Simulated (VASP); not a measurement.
Write the native input for VASP 6.6.1 that does the following.

| Quantity | Value |
| --- | --- |
| Task | single point |
| Functional | LDA |
| Potentials or basis | VASP PAW LDA potentials, release 64 (Ta_pv, N) |
| Cutoff | 520 eV |
| k mesh | 18 × 18 × 10 |
| Occupations | gaussian, width 0.15 eV |
| Spin | no spin polarisation |
| Dipole correction | no |
| Further INCAR settings | ALGO = Normal; EDIFF = 1e-06; NBANDS = 20 |

The structure of Ta2N lies in POSCAR:

```
Ta2N
1.0
    2.9253438958      0.0000000000      0.0000000000
   -1.4626719479      2.5334221285      0.0000000000
    0.0000000000      0.0000000000      4.8247696873
Ta N
2 1
Direct
    0.6666666667      0.3333333333      0.7466885012
    0.3333333333      0.6666666667      0.2533114988
    0.0000000000      0.0000000000      0.0000000000
```

The input as run:

INCAR

```
SYSTEM = Ta2N
  PREC = Accurate
  ENCUT = 520
  EDIFF = 1E-6
  ISMEAR = 0
  SIGMA = 0.15
  LREAL = .FALSE.
  LASPH = .TRUE.
  NELM = 60
  ALGO = Normal
  ISIF = 2
  LWAVE = .FALSE.
  LCHARG = .FALSE.
  NBANDS = 20
```

KPOINTS

```
regular mesh
0
G
  18 18 10
  0 0 0
```

Potentials or basis: VASP PAW LDA potentials, release 64 (Ta_pv, N).

Run with:

```sh
$ cat potpaw_LDA.64/Ta_pv/POTCAR potpaw_LDA.64/N/POTCAR > POTCAR
$ mpirun -np 1 vasp_std > vasp.out
```

Results of the run:

```
Pressure               : 34.2 GPa
Largest force          : 1.279 eV/Å
Band gap on the k mesh : zero (an odd number of electrons rules out a gap without spin polarisation)
```

Caveat: the stress differs along the axes, from 25 to 39 GPa; spin-orbit coupling is left out, which moves the levels of the heavy elements; forces of over 1 eV/Å act on the atoms, so gaps and moduli don't describe the material at rest.

Wall time 3.6 min on 1 thread of Intel(R) Xeon(R) Platinum 8259CL CPU @ 2.50GHz (Skylake/Cascade Lake) (shared host), peak memory 0.31 GiB.
